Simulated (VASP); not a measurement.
Input of a VASP 6.6.1 run:

The input INCAR:

```
SYSTEM = YN
PREC = Accurate ; ENCUT = 600
EDIFF = 1E-6 ; ISMEAR = 0
SIGMA = 0.1 ; LREAL = .FALSE.
LASPH = .TRUE. ; NELM = 120
ALGO = Normal ; ISIF = 2
LWAVE = .FALSE. ; LCHARG = .TRUE.
GGA = RP ; LELF = .TRUE.
LVHAR = .TRUE. ; NBANDS = 15
GGA_COMPAT = .FALSE.
```

The input KPOINTS:

```
regular mesh
0
G
  6 6 6
  0 0 0
```

POSCAR

```
YN
1.0
    0.0000000000      2.6479930000      2.6479930000
    2.6479930000      0.0000000000      2.6479930000
    2.6479930000      2.6479930000      0.0000000000
Y N
1 1
Direct
    0.0000000000      0.0000000000      0.0000000000
    0.7500000000      0.7500000000      0.7500000000
```

Potentials or basis: VASP PAW PBE potentials, release 64 (Y_sv, N).

Command:

```console
$ cat potpaw_PBE.64/Y_sv/POTCAR potpaw_PBE.64/N/POTCAR > POTCAR
$ mpirun -np 1 vasp_std > vasp.out
```

(1) Estimate the pressure.

(2) Estimate the band gap on the k mesh.

Results:

(1) 1.1 GPa.

(2) 2.13 eV, indirect (least direct gap 2.32 eV).

Caveat: the PAW data sets were made with another functional, which shifts forces and pressure a little.

Cost: the RPBE single point behind this (2 atoms in its input) took 15 s of wall time on one MPI rank of Intel Xeon 6975P-C. The host was shared, so the time is rough.
